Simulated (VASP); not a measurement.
# TaN (R-3m) in VASP: a series of runs, part 2 of 2

VASP 6.6.1. The steps go on from the part before.

**4. Single point, PBEsol (11.02 Å³/atom)**

This run uses another cell than the first one, of 11.02 Å³/atom.

Contents of INCAR:

```
PREC = Accurate
ENCUT = 520
EDIFF = 1E-7
ISMEAR = 0
SIGMA = 0.15
LREAL = False
LASPH = True
NELM = 80
ALGO = Normal
ISIF = 2
LWAVE = False
LCHARG = False
GGA = PS
NBANDS = 15
```

Contents of KPOINTS:

```
Automatic mesh
0
Gamma
  20 20 20
```

Contents of POSCAR:

```
TaN
1.0
   -0.0891808575      2.1819785019      2.1819785019
    2.1819785019     -0.0891808575      2.1819785019
    2.1819785019      2.1819785019     -0.0891808575
Ta N
1 1
Direct
    0.5000000000      0.5000000000      0.5000000000
    0.0000000000      0.0000000000      0.0000000000
```

Potentials or basis: VASP PAW PBE potentials, release 64 (Ta_pv, N).

On the command line:

```console
$ cat potpaw_PBE.64/Ta_pv/POTCAR potpaw_PBE.64/N/POTCAR > POTCAR
$ mpirun -np 1 vasp_std > vasp.out
```

OUTCAR:

```text
PREC = Accurate
   ENCUT = 520
   EDIFF = 1E-7
   ISMEAR = 0
   LREAL = False
   LASPH = True
   NELM = 80
   ISIF = 2
   GGA = PS

 ion  position               nearest neighbor table
   1  0.500  0.500  0.500-   2 2.23   2 2.23   2 2.23   2 2.23   2 2.23   2 2.23
   2  0.000  0.000  0.000-   1 2.23   1 2.23   1 2.23   1 2.23   1 2.23   1 2.23

  LATTYP: Found a trigonal (rhomboedric) cell.
 ALAT       =     3.0870720093
 COS(alpha) =     0.4587452802

  Lattice vectors:

 A1 = (  -0.0891808575,   2.1819785019,   2.1819785019)
 A2 = (   2.1819785019,  -0.0891808575,   2.1819785019)
 A3 = (   2.1819785019,   2.1819785019,  -0.0891808575)

Analysis of symmetry for initial positions (statically):
=====================================================================
 Subroutine PRICEL returns:
 Original cell was already a primitive cell.

 Routine SETGRP: Setting up the symmetry group for a
 trigonal (rhombohedral) supercell.

 Subroutine GETGRP returns: Found 12 space group operations
 (whereof 12 operations were pure point group operations)
 out of a pool of 12 trial point group operations.

The static configuration has the point symmetry D_3d.

Analysis of symmetry for dynamics (positions and initial velocities):
=====================================================================
 Subroutine PRICEL returns:
 Original cell was already a primitive cell.

 Routine SETGRP: Setting up the symmetry group for a
 trigonal (rhombohedral) supercell.

 Subroutine GETGRP returns: Found 12 space group operations
 (whereof 12 operations were pure point group operations)
 out of a pool of 12 trial point group operations.

The dynamic configuration has the point symmetry D_3d.

 Subroutine INISYM returns: Found 12 space group operations
 (whereof 12 operations are pure point group operations),
 and found     1 'primitive' translations

----------------------------------------------------------------------------------------

                                     Primitive cell

  volume of cell :      22.0500

[... 118 lines left out ...]
   LRPA    =     F    only Hartree local field effects (RPA)
 non-spin polarized calculation
 Gauss-broadening in eV      SIGMA  =   0.15
  energy-cutoff  :      520.00
  volume of cell :       22.05
 maximum number of plane-waves:       605
   NGX = 11   NGY = 11   NGZ = 11

 number of electron      16.0000000 magnetization

 Free energy of the ion-electron system (eV)
  ---------------------------------------------------
  ext. energy  EPLUGINS =         0.00000000
  ---------------------------------------------------
  free energy    TOTEN  =       -23.14164252 eV

  energy without entropy =      -23.13095061  energy(sigma->0) =      -23.13629656

 E-fermi :   8.9228     XC(G=0): -13.3908

 val. band max:        8.9217947757   @ k =  -0.4000   0.2000  -0.0000
 cond. band min:       8.9229863218   @ k =   0.5000   0.4500   0.3500
 fundamental gap:      0.0011915462
 Fermi energy:         8.9228095060

 k-point     1 :       0.0000    0.0000    0.0000
  band No.  band energies     occupation
      1     -26.8519      2.00000
      2     -26.8519      2.00000
      3     -26.7365      2.00000
      4      -9.5285      2.00000
      5       5.1942      2.00000
      6       5.1942      2.00000
      7       5.5188      2.00000
      8       6.5989      2.00000
      9       6.5989      2.00000
     10       7.4790      2.00000
     11       9.0373      0.28051
     12       9.0373      0.28051
     13      10.3367      0.00000
     14      18.3826      0.00000
[... 401 lines left out ...]
      2     -26.9043      2.00000
      3     -26.8221      2.00000
      4      -7.3183      2.00000
      5      -0.2446      2.00000
      6       1.9549      2.00000
      7       2.3891      2.00000
      8       9.1428      0.03803
      9       9.8107      0.00000
     10      10.1011      0.00000
     11      13.6252      0.00000
     12      14.5412      0.00000
     13      15.1387      0.00000
     14      19.9069      0.00000
     15      21.2591      0.00000

 [... further k-points ...]

------------------------ aborting loop because EDIFF is reached ----------------------------------------

  FORCE on cell =-STRESS in cart. coord.  units (eV):
  Direction    XX          YY          ZZ          XY          YZ          ZX
  --------------------------------------------------------------------------------------
  -------------------------------------------------------------------------------------
  Total       -2.1182989     -2.1182989     -2.1182989      0.3831283      0.3831283      0.3831283
  in kB     -153.9179374   -153.9179374   -153.9179374     27.8385275     27.8385275     27.8385275
  external PRESSURE =    -153.9179374 kB  Pullay stress =       0.0000000 kB

 VOLUME and BASIS-vectors are now :
 -----------------------------------------------------------------------------
  energy-cutoff  :      520.00
  volume of cell :       22.05
      direct lattice vectors                 reciprocal lattice vectors
    -0.089180858  2.181978502  2.181978502    -0.215559046  0.224744712  0.224744712
     2.181978502 -0.089180858  2.181978502     0.224744712 -0.215559046  0.224744712
     2.181978502  2.181978502 -0.089180858     0.224744712  0.224744712 -0.215559046

 POSITION                                       TOTAL-FORCE (eV/Angst)
 -----------------------------------------------------------------------------------
      2.13739      2.13739      2.13739         0.000000      0.000000     -0.000000
      0.00000      0.00000      0.00000        -0.000000     -0.000000      0.000000
 -----------------------------------------------------------------------------------
    total drift:                                0.000000     -0.000000     -0.000000

  FREE ENERGIE OF THE ION-ELECTRON SYSTEM (eV)
  ---------------------------------------------------
  free  energy   TOTEN  =       -23.1416425211 eV

  energy  without entropy=      -23.1309506066  energy(sigma->0) =      -23.13629656
```

stdout:

```text
POSCAR found type information on POSCAR TaN
 POSCAR found :  2 types and       2 ions
 scaLAPACK will be used
 -----------------------------------------------------------------------------
|                                                                             |
|                                                                             |
|     You enforced a specific xc type in the INCAR file but a different       |
|     I HOPE YOU KNOW WHAT YOU ARE DOING!                                     |
|                                                                             |
 -----------------------------------------------------------------------------

 LDA part: xc-table for (Slater+PW92), standard interpolation
 POSCAR, INCAR and KPOINTS ok, starting setup
 FFT: planning ... GRIDC
 FFT: planning ... GRID_SOFT
 FFT: planning ... GRID
 WAVECAR not read
 entering main loop
```

It took 99 s on 1 thread of Intel Xeon Platinum 8559C (Emerald Rapids), shared host; peak memory 0.36 GiB.

What came out:

```
Free energy            : -23.1416 eV
Pressure               : -15.4 GPa
Band gap on the k mesh : zero (bands 8 and 9 overlap by 4.49 eV)
```

Caveat: the cell stands under tension; the PAW data sets were made with another functional, which shifts forces and pressure a little; spin-orbit coupling is left out, which moves the levels of the heavy elements.

**5. The runs side by side**

```csv
cell,gap on the mesh (eV),pressure (GPa)
"a = 2.951 Å, angles 62.7°, 2 atoms",none,37.7
"a = 3.214 Å, angles 57.3°, 2 atoms",none,-15.4
"a = 3.087 Å, angles 62.7°, 2 atoms",none,-15.4
```

Alike in all rows: task single point; level PBEsol; potentials or basis VASP PAW PBE potentials, release 64 (Ta_pv, N); no spin polarisation; k mesh 20 × 20 × 20; cutoff (eV) 520; smearing gaussian 0.15 eV.

Caveats: the PAW data sets were made with another functional, which shifts forces and pressure a little; spin-orbit coupling is left out, which moves the levels of the heavy elements; the cell stands under tension (at least some runs); the cell stands under pressure (at least some runs).

Absolute energies hang on the potentials; compare differences alone.
